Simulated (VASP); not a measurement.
Runs of VASP 6.6.1 on Hf. The structure is that of space group P6/mmm (No. 191), or close to it. The cells are those of the table. This isn't the form of Hf at room conditions, which is hcp.

```tsv
task	level	potentials or basis	cell	cutoff (eV)	gap on the mesh (eV)	pressure (GPa)	relaxed volume (Å³/atom)
relaxation of cell and atoms	LDA	VASP PAW LDA potentials, release 64 (Hf_pv)	relaxed from a = 4.962, b = 4.962, c = 3.086 Å, angles 90.0, 90.0, 120.0°, 3 atoms	600	none	-0.1	20.66
single point	PBEsol	VASP PAW PBE potentials, release 64 (Hf_pv)	a = 4.920, b = 4.920, c = 3.061 Å, angles 90.0, 90.0, 120.0°, 3 atoms	520	none	-0.4	-
single point	r2SCAN	VASP PAW PBE potentials, release 64 (Hf_pv)	a = 4.973, b = 4.973, c = 3.092 Å, angles 90.0, 90.0, 120.0°, 3 atoms	520	none	(b)	-
single point	LDA	VASP PAW LDA potentials, release 64 (Hf_pv)	a = 4.858, b = 4.858, c = 3.028 Å, angles 90.0, 90.0, 120.0°, 3 atoms	520	none	0.1	-
relaxation of cell and atoms	r2SCAN	VASP PAW PBE potentials, release 64 (Hf_pv)	relaxed from a = 4.962, b = 4.962, c = 3.086 Å, angles 90.0, 90.0, 120.0°, 3 atoms	600	none	0.1	21.94
relaxation of cell and atoms	PBEsol	VASP PAW PBE potentials, release 64 (Hf_pv)	relaxed from a = 4.962, b = 4.962, c = 3.086 Å, angles 90.0, 90.0, 120.0°, 3 atoms	600	none	0.0	(a)
```

Alike in all rows: no spin polarisation; k mesh 7 × 7 × 10; smearing fermi-dirac 0.1 eV.

Q: Estimate the missing entries.

A: (a) 21.33; (b) -0.6.

Caveats: spin-orbit coupling is left out, which moves the levels of the heavy elements; the PAW data sets were made with another functional, which shifts forces and pressure a little (at least some runs).

A k mesh can miss the band edges, and the runs leave out spin-orbit coupling on Hf.

A gap of «none» marks levels without a gap at the run's occupations.

Wall time of the runs with 3 atoms in the input: LDA single point, 23 s; PBEsol single point, 33 s; LDA cell relaxation, 78 s; PBEsol cell relaxation, 98 s; r2SCAN cell relaxation, 2.3 min; r2SCAN single point, 2.3 min. They ran on one MPI rank of Intel Xeon Platinum 8488C (Sapphire Rapids). Launch command: `mpirun -np 1 vasp_std > vasp.out`. This isn't a like-for-like benchmark. The hosts were shared, so the times are rough.
